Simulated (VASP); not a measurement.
Write the native input for VASP 6.6.1 that does the following.

```
Task                   : single point
Functional             : PBE
Potentials or basis    : VASP PAW PBE potentials, release 64 (Na_pv, Y_sv, Pb_d)
Cutoff                 : 500 eV
k mesh                 : 4 × 4 × 4
Occupations            : gaussian, width 0.1 eV
Spin                   : no spin polarisation
Dipole correction      : no
Further INCAR settings : ALGO = Normal; EDIFF = 1e-06; NBANDS = 46
```

The structure of NaYPb4 lies in POSCAR:

```
NaYPb4
1.0
    0.0000000000      4.3207123598      4.3207123598
    4.3207123598      0.0000000000      4.3207123598
    4.3207123598      4.3207123598      0.0000000000
Na Y Pb
1 1 4
Direct
    0.0000000000      0.0000000000      0.0000000000
    0.7500000000      0.7500000000      0.7500000000
    0.3750000000      0.8750000000      0.3750000000
    0.3750000000      0.3750000000      0.8750000000
    0.3750000000      0.3750000000      0.3750000000
    0.8750000000      0.3750000000      0.3750000000
```

The input as run:

INCAR

```
  PREC = Accurate
  ENCUT = 500
  EDIFF = 1E-6
  ISMEAR = 0
  SIGMA = 0.1
  LREAL = False
  LASPH = True
  NELM = 120
  ALGO = Normal
  ISIF = 2
  LWAVE = False
  LCHARG = True
  GGA = PE
  LELF = True
  LVHAR = True
  NBANDS = 46
  GGA_COMPAT = False
```

KPOINTS

```
regular mesh
0
Gamma
  4 4 4
```

Potentials or basis: VASP PAW PBE potentials, release 64 (Na_pv, Y_sv, Pb_d).

Run with:

```sh
$ cat potpaw_PBE.64/Na_pv/POTCAR potpaw_PBE.64/Y_sv/POTCAR potpaw_PBE.64/Pb_d/POTCAR > POTCAR
$ mpirun -np 1 vasp_std > vasp.out
```

It gave:

```json
{
 "Pressure": "10.3 GPa",
 "Band gap on the k mesh": "zero (bands 37 and 38 overlap by 0.35 eV)"
}
```

Caveat: the cell stands under pressure; spin-orbit coupling is left out, which moves the levels of the heavy elements.

It took 92 s on 1 thread of Intel Xeon 8481C, on a shared host, peak memory 0.35 GiB.
